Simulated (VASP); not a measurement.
# Rh (P6_3/mmc) in VASP: notebook

Runs on Rh. Level: PBEsol. Tasks: relaxation of cell and atoms.

All numbers are computed with VASP 6.6.1; they aren't measurements. Logs are shortened: lines on timing, memory, paths and dates and some standing lists are left out, and cuts for length are marked.

## 1. The cell of the first run

Symmetry: P6_3/mmc, No. 194, hexagonal system. Conventional cell: a = 2.731 Å, b = 2.731 Å, c = 4.428 Å, α = 90.00°, β = 90.00°, γ = 120.00°. Rh (site symmetry -6m2) has 12 Rh at 2.72 to 2.73 Å within 3.6 Å.

This isn't the form of Rh at room conditions, which is fcc.

## 2. Relaxation of cell and atoms, PBEsol, target pressure 20 GPa, at which the enthalpy is minimised

File INCAR:

```
SYSTEM = Rh
ALGO     = Normal         ! electronic algorithm
EDIFF    = 1E-6           ! SCF threshold, eV
EDIFFG   = -0.01          ! ionic threshold
ENCUT    = 600            ! plane-wave cutoff, eV
GGA      = PS             ! functional
IBRION   = 2              ! ionic algorithm
ISIF     = 3              ! what is computed and relaxed
ISMEAR   = -1             ! smearing method
LASPH    = .True.         ! aspherical terms in the spheres
LCHARG   = .False.        ! write CHGCAR
LREAL    = .False.        ! projectors in reciprocal space
LWAVE    = .False.        ! write WAVECAR
NELM     = 60             ! most SCF steps
NSW      = 80             ! ionic steps
PREC     = Accurate       ! precision mode
PSTRESS  = 200.0        
SIGMA    = 0.05           ! smearing width, eV
```

File KPOINTS:

```
k-points
0
Gamma
  11 11 6
  0 0 0
```

File POSCAR:

```
Rh
1.0
    2.7309790422      0.0000000000      0.0000000000
   -1.3654895211      2.3650972278      0.0000000000
    0.0000000000      0.0000000000      4.4284890000
Rh
2
Direct
    0.3333333333      0.6666666667      0.2500000000
    0.6666666667      0.3333333333      0.7500000000
```

Potentials or basis: VASP PAW PBE potentials, release 64 (Rh_pv).

Run with:

```sh
> cat potpaw_PBE.64/Rh_pv/POTCAR > POTCAR
> mpirun -np 1 vasp_std > vasp.out
```

OUTCAR:

```text
SYSTEM = Rh
   EDIFF = 1E-6
   EDIFFG = -0.01
   ENCUT = 600
   GGA = PS
   IBRION = 2
   ISIF = 3
   ISMEAR = -1
   LASPH = .True.
   LREAL = .False.
   NELM = 60
   NSW = 80
   PREC = Accurate
   PSTRESS = 200.0

 ion  position               nearest neighbor table
   1  0.333  0.667  0.250-   2 2.72   2 2.72   2 2.72   2 2.72   2 2.72   2 2.72
   2  0.667  0.333  0.750-   1 2.72   1 2.72   1 2.72   1 2.72   1 2.72   1 2.72

  LATTYP: Found a hexagonal cell.
 ALAT       =     2.7309790422
 C/A-ratio  =     1.6215756077

  Lattice vectors:

 A1 = (   2.7309790422,   0.0000000000,   0.0000000000)
 A2 = (  -1.3654895211,   2.3650972278,   0.0000000000)
 A3 = (   0.0000000000,   0.0000000000,   4.4284890000)

Analysis of symmetry for initial positions (statically):
=====================================================================
 Subroutine PRICEL returns:
 Original cell was already a primitive cell.

 Routine SETGRP: Setting up the symmetry group for a
 hexagonal supercell.

 Subroutine GETGRP returns: Found 24 space group operations
 (whereof 12 operations were pure point group operations)
 out of a pool of 24 trial point group operations.

The static configuration has the point symmetry D_3d.
 The point group associated with its full space group is D_6h.

Analysis of symmetry for dynamics (positions and initial velocities):
=====================================================================
 Subroutine PRICEL returns:
 Original cell was already a primitive cell.

 Routine SETGRP: Setting up the symmetry group for a
 hexagonal supercell.

 Subroutine GETGRP returns: Found 24 space group operations
 (whereof 12 operations were pure point group operations)
 out of a pool of 24 trial point group operations.

The dynamic configuration has the point symmetry D_3d.
 The point group associated with its full space group is D_6h.

 Subroutine INISYM returns: Found 24 space group operations
 (whereof 12 operations are pure point group operations),
 and found     1 'primitive' translations

----------------------------------------------------------------------------------------

                                     Primitive cell

  volume of cell :      28.6037

  direct lattice vectors                    reciprocal lattice vectors
     2.730979042  0.000000000  0.000000000     0.366169049  0.211407799  0.000000000
    -1.365489521  2.365097228  0.000000000     0.000000000  0.422815599  0.000000000
     0.000000000  0.000000000  4.428489000     0.000000000  0.000000000  0.225810655

  length of vectors
     2.730979042  2.730979042  4.428489000     0.422815599  0.422815599  0.225810655

  position of ions in fractional coordinates (direct lattice)
     0.333333333  0.666666667  0.250000000
     0.666666667  0.333333333  0.750000000

  ion indices of the primitive-cell ions
   primitive index   ion index
                 1           1
                 2           2

----------------------------------------------------------------------------------------

 KPOINTS: k-points

Automatic generation of k-mesh.
 Grid dimensions read from file:
 generate k-points for:   11   11    6

 Generating k-lattice:

  Cartesian coordinates                     Fractional coordinates (reciprocal lattice)
     0.033288095  0.019218891  0.000000000     0.090909091  0.000000000  0.000000000
     0.000000000  0.038437782  0.000000000     0.000000000  0.090909091  0.000000000
     0.000000000  0.000000000  0.037635109     0.000000000  0.000000000  0.166666667

  Length of vectors
     0.038437782  0.038437782  0.037635109

  Shift w.r.t. Gamma in fractional coordinates (k-lattice)
     0.000000000  0.000000000  0.000000000

 Subroutine IBZKPT returns following result:
 ===========================================

 Found     64 irreducible k-points:

 Following reciprocal coordinates:
            Coordinates               Weight
  0.000000  0.000000  0.000000      1.000000
  0.090909 -0.000000  0.000000      6.000000
  0.181818 -0.000000  0.000000      6.000000
  0.272727 -0.000000  0.000000      6.000000
  0.363636 -0.000000  0.000000      6.000000
  0.454545 -0.000000  0.000000      6.000000
[... 16 lines left out ...]
  0.090909  0.090909  0.166667     12.000000
  0.181818  0.090909  0.166667     24.000000
 [... further k-points ...]
   k-points           NKPTS =     64   k-points in BZ     NKDIM =     64   number of bands    NBANDS=     19
   number of dos      NEDOS =    301   number of ions     NIONS =      2
   total plane-waves  NPLWV =  20736
   dimension x,y,z NGX =    24 NGY =   24 NGZ =   36
   dimension x,y,z NGXF=    48 NGYF=   48 NGZF=   72
   ions per type =               2
   NGX,Y,Z   is equivalent  to a cutoff of  14.61, 14.61, 13.51 a.u.
   NGXF,Y,Z  is equivalent  to a cutoff of  29.22, 29.22, 27.03 a.u.
 SYSTEM =  Rh
   PREC   = accura    normal or accurate (medium, high low for compatibility)
   ISTART =      0    job   : 0-new  1-cont  2-samecut
   ICHARG =      2    charge: 1-file 2-atom 10-const
   ISPIN  =      1    spin polarized calculation?
   LNONCOLLINEAR =      F non collinear calculations
   LSORBIT =      F    spin-orbit coupling
   LASPH  =      T    aspherical Exc in radial PAW
   ENCUT  =  600.0 eV  44.10 Ry    6.64 a.u.   5.45  5.45  8.84*2*pi/ulx,y,z
   NELM   =     60;   NELMIN=  2; NELMDL= -5     # of ELM steps
   EDIFF  = 0.1E-05   stopping-criterion for ELM
   LREAL  =      F    real-space projection
   EDIFFG = -.1E-01   stopping-criterion for IOM
   NSW    =     80    number of steps for IOM
   IBRION =      2    ionic relax: 0-MD 1-quasi-New 2-CG
   NFREE  =      1    steps in history (QN), initial steepest desc. (CG)
   ISIF   =      3    stress and relaxation
   ISYM   =      2    0-nonsym 1-usesym 2-fastsym
   POTIM  = 0.5000    time-step for ionic-motion
   TEBEG  =    0.0;   TEEND  =   0.0 temperature during run
   PSTRESS=  200.0 pullay stress
   NELECT =      30.0000    total number of electrons
   NUPDOWN=      -1.0000    fix difference up-down
   EMIN   =  10.00;   EMAX   =-10.00  energy-range for DOS
   EFERMI =   0.00;   METHOD = LEGACY
   ISMEAR =    -1;   SIGMA  =   0.05  broadening in eV -4-tet -1-fermi 0-gaus
   EFERMI_NEDOS =   21; number of points for ismear=-14 and -15
   IALGO  =     38    algorithm
   IMIX   =      4    mixing-type and parameters
     AMIX     =   0.40;   BMIX     =  1.00
     AMIX_MAG =   1.60;   BMIX_MAG =  1.00
  volume/ion in A,a.u.               =      14.30        96.51
  Fermi-wavevector in a.u.,A,eV,Ry     =   1.663314  3.143208 37.642066  2.766614
  Thomas-Fermi vector in A             =   2.750053
   LORBIT       =      0    0 simple, 1 ext, 2 COOP (PROOUT), +10 PAW based schemes
   GGA     = PS    functional components
   LHFCALC =     F    Hartree Fock is set to
   AEXX    =    0.0000 exact exchange contribution
   IVDW    =     0    specifies the selected vdW correction
   LEPSILON=     F    determine dielectric tensor
   LRPA    =     F    only Hartree local field effects (RPA)
 conjugate gradient relaxation of ions
 non-spin polarized calculation
  energy-cutoff  :      600.00
  volume of cell :       28.60
 maximum number of plane-waves:       989
 NGX is ok and might be reduce to    24

--------------------------------------- Ionic step        1  -------------------------------------------

 number of electron      29.9999999 magnetization

 Free energy of the ion-electron system (eV)
  ---------------------------------------------------
  ext. energy  EPLUGINS =         0.00000000
  ---------------------------------------------------
  free energy    TOTEN  =       -16.13608506 eV

  energy without entropy =      -16.10597158  energy(sigma->0) =      -16.12102832

------------------------ aborting loop because EDIFF is reached ----------------------------------------

  FORCE on cell =-STRESS in cart. coord.  units (eV):
  Direction    XX          YY          ZZ          XY          YZ          ZX
  --------------------------------------------------------------------------------------
  -------------------------------------------------------------------------------------
  Total       -2.3898470     -2.3898470     -2.6357099      0.0000000     -0.0000000      0.0000000
  in kB     -133.8621327   -133.8621327   -147.6336168      0.0000000     -0.0000000      0.0000000
  external PRESSURE =    -338.4526274 kB  Pullay stress =     200.0000000 kB
[... 137 lines left out ...]
  enthalpy is  TOTEN    =       -12.9225918956 eV   P V=        3.2120510592

--------------------------------------- Ionic step        5  -------------------------------------------

 number of electron      29.9999999 magnetization

 Free energy of the ion-electron system (eV)
  ---------------------------------------------------
  ext. energy  EPLUGINS =         0.00000000
  ---------------------------------------------------
  free energy    TOTEN  =       -16.11378198 eV

  energy without entropy =      -16.08865106  energy(sigma->0) =      -16.10121652

 E-fermi :  13.2595     XC(G=0): -14.6933

 val. band max:       13.2501632368   @ k =   0.0909  -0.0000   0.3333
 cond. band min:      13.2668874128   @ k =   0.3636  -0.0000   0.0000
 fundamental gap:      0.0167241759
 Fermi energy:        13.2594916373

 k-point     1 :       0.0000    0.0000    0.0000
  band No.  band energies     occupation
      1     -34.2546      2.00000
      2     -33.4151      2.00000
      3     -33.4151      2.00000
      4     -33.2878      2.00000
      5     -33.2797      2.00000
      6     -33.2797      2.00000
[... 11 lines left out ...]
     18      13.8170      0.00003
     19      22.5895      0.00000
[... 489 lines left out ...]
      3     -33.6633      2.00000
      4     -33.5068      2.00000
      5     -33.3753      2.00000
      6     -33.3609      2.00000
[... 11 lines left out ...]
     18      17.9902      0.00000
     19      24.2775      0.00000

 [... further k-points ...]
[... 5 lines left out ...]
  --------------------------------------------------------------------------------------
  -------------------------------------------------------------------------------------
  Total        3.2083304      3.2083304      3.1845794      0.0000000     -0.0000000     -0.0000000
  in kB      201.1645695    201.1645695    199.6753662      0.0000000     -0.0000000     -0.0000000
  external PRESSURE =       0.6681684 kB  Pullay stress =     200.0000000 kB
[... 17 lines left out ...]
  FREE ENERGIE OF THE ION-ELECTRON SYSTEM (eV)
  ---------------------------------------------------
  free  energy   TOTEN  =       -16.1137819835 eV

  energy  without entropy=      -16.0886510604  energy(sigma->0) =      -16.10121652

  enthalpy is  TOTEN    =       -12.9240250436 eV   P V=        3.1897569399

 reached required accuracy - stopping structural energy minimisation
```

It took 61 s on 1 thread of Intel Xeon Platinum 8559C (Emerald Rapids), shared host; peak memory 0.18 GiB.

What came out:

```
Free energy                                                : -16.1138 eV
Relaxed volume                                             : 12.78 Å³/atom
Relaxed cell                                               : a = 2.632 Å, b = 2.632 Å, c = 4.261 Å, α = 90.00°, β = 90.00°, γ = 120.00°
Space group after relaxing (to 0.1 Å)                      : P6_3/mmc (No. 194)
Energy change on relaxing (the run minimises the enthalpy) : +11.2 meV/atom
Ionic steps                                                : 5
Pressure after relaxing                                    : 20.1 GPa
Band gap on the k mesh                                     : zero (bands 15 and 16 overlap by 2.69 eV)
```

Step by step:
```csv
step,energy change (eV),largest force (eV/Å),pressure (GPa),volume (Å³)
1,0.0000,0.0000,-13.85,28.60
2,6.6046,0.0000,345.63,17.83
3,-0.0222,0.0000,13.92,25.97
4,0.0014,0.0000,17.37,25.73
5,0.0223,0.0000,20.07,25.55
```

Final structure:
```
Rh
1.0
     2.63158    0.00000    0.00000
    -1.31579    2.27901    0.00000
     0.00000    0.00000    4.26065
Rh
2
Direct
  0.33333 0.66667 0.25000
  0.66667 0.33333 0.75000
```

Levels at points of the mesh, in eV from the Fermi level:
```tsv
k point	band 13	band 14	band 15	band 16	band 17	band 18
(0.00, 0.00, 0.00)	-2.83	-2.14	-2.14	0.16	0.16	0.56
(0.00, 0.00, 0.50)	-3.54	-3.54	-0.48	-0.48	-0.48	-0.48
```

Caveat: the cell is relaxed towards a set pressure, so the run minimises the enthalpy, not the energy; the PAW data sets were made with another functional, which shifts forces and pressure a little.

## 3. Relaxation of cell and atoms, PBEsol, target pressure 30 GPa, at which the enthalpy is minimised

File INCAR:

```
SYSTEM = Rh
ALGO = Normal ; EDIFF = 1E-6
EDIFFG = -0.01 ; ENCUT = 600
GGA = PS ; IBRION = 2
ISIF = 3 ; ISMEAR = -1
LASPH = .TRUE. ; LCHARG = .FALSE.
LREAL = .FALSE. ; LWAVE = .FALSE.
NELM = 60 ; NSW = 80
PREC = Accurate ; PSTRESS = 300.0
SIGMA = 0.05
```

File KPOINTS:

```
k-points
0
G
  11 11 6
  0 0 0
```

POSCAR is that of step 2.

Potentials or basis: VASP PAW PBE potentials, release 64 (Rh_pv).

Run with:

```sh
> cat potpaw_PBE.64/Rh_pv/POTCAR > POTCAR
> mpirun -np 1 vasp_std > vasp.out
```

Run time: 69 s. Hardware: 1 thread of Intel Xeon Platinum 8559C (Emerald Rapids), shared host; peak memory 0.18 GiB.

It converged, with:

| Property | Result |
| --- | --- |
| Free energy | -16.0191 eV |
| Relaxed volume | 12.47 Å³/atom |
| Relaxed cell | a = 2.610 Å, b = 2.610 Å, c = 4.227 Å, α = 90.00°, β = 90.00°, γ = 120.00° |
| Space group after relaxing (to 0.1 Å) | P6_3/mmc (No. 194) |
| Energy change on relaxing (the run minimises the enthalpy) | +58.5 meV/atom |
| Ionic steps | 5 |
| Pressure after relaxing | 30.1 GPa |
| Band gap on the k mesh | zero (bands 15 and 16 overlap by 2.80 eV) |

Step by step:
```tsv
step	energy change (eV)	largest force (eV/Å)	pressure (GPa)	volume (Å³)
1	0.0000	0.0000	-13.85	28.60
2	14.5176	0.0000	681.13	15.27
3	0.0123	0.0000	18.73	25.64
4	0.0582	0.0000	24.18	25.29
5	0.1170	0.0000	30.07	24.94
```

Final structure:
```xyz
2
Lattice="2.6105 0.0000 0.0000 -1.3052 2.2607 0.0000 0.0000 0.0000 4.2269" Properties=species:S:1:pos:R:3 pbc="T T T"
Rh    0.0000    1.5071    1.0567
Rh    1.3052    0.7536    3.1701
```

Levels at points of the mesh, in eV from the Fermi level:
| k point | band 11 | band 12 | band 13 | band 14 | band 15 | band 16 | band 17 | band 18 | band 19 |
| --- | --- | --- | --- | --- | --- | --- | --- | --- | --- |
| (0.00, 0.00, 0.00) | -3.56 | -2.94 | -2.94 | -2.22 | -2.22 | 0.16 | 0.16 | 0.54 | 9.59 |
| (0.00, 0.00, 0.50) | -3.68 | -3.68 | -3.68 | -3.68 | -0.49 | -0.49 | -0.49 | -0.49 | 15.04 |

Caveat: the cell is relaxed towards a set pressure, so the run minimises the enthalpy, not the energy; the PAW data sets were made with another functional, which shifts forces and pressure a little.
